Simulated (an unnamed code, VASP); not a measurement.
Fe in VASP and in the unnamed code

Contents of INCAR:

```
PREC = Accurate
ENCUT = 600
EDIFF = 1E-6
ISMEAR = -1
SIGMA = 0.1
LREAL = False
LASPH = True
NELM = 120
ALGO = Normal
ISIF = 2
LWAVE = False
LCHARG = False
GGA = PE
NBANDS = 10
GGA_COMPAT = False
```

KPOINTS

```
Automatic mesh
0
Gamma
  21 21 21
```

File POSCAR:

```
Fe
1.0
   -1.3809396077      1.3809396077      1.3809396077
    1.3809396077     -1.3809396077      1.3809396077
    1.3809396077      1.3809396077     -1.3809396077
Fe
1
Direct
    0.0000000000      0.0000000000      0.0000000000
```

Input for the unnamed code:

```yaml
crystal:
  lattice:
    - [-1.3809396077, 1.3809396077, 1.3809396077]
    - [1.3809396077, -1.3809396077, 1.3809396077]
    - [1.3809396077, 1.3809396077, -1.3809396077]
  atoms:
    - { symbol: Fe, position: [0.0, 0.0, 0.0] }
kpoints:
  mp_grid: { grid: [21, 21, 21] }
scf:
  occupations: { method: fermi_dirac, width: 0.1 }
hamiltonian:
  xc: pbe
  pseudopotentials: { kind: all_electron, datasets: crystal }
output:
  forces: true
  stress: true
  eigenvalues: true
```

Change from the starting cell: volume scaled by 1, crystal datasets.

Alike in both runs: task single point; functional PBE; k mesh 21 × 21 × 21; occupations fermi-dirac, width 0.1 eV; no spin polarisation.

|  | VASP | unnamed code |
| --- | --- | --- |
| version | VASP 6.6.1 | unnamed code |
| potentials or method | VASP PAW PBE potentials, release 64 (Fe), cutoff 600 eV | all-electron PAW with datasets made for the crystal, scalar-relativistic |

|  | VASP | unnamed code | unnamed code less VASP |
| --- | --- | --- | --- |
| pressure (GPa) | -0.6 | -0.1 | +0.47 |

The unnamed code ran all-electron here, and VASP with PAW potentials. The unnamed code's warnings: printed levels off.

How long it took:

- unnamed code: 8.4 s of wall time on 1 thread of an Arm Neoverse V2, started by `dft run input.yaml --threads 1 --pin off --max-ram 2048MiB --backend cpu --events-out ev --progress --plain --runs-dir out`.

Each time is that of a single run on a host shared with other jobs, which can slow it. A time includes anything else that the run computed. The unnamed code was a development build.
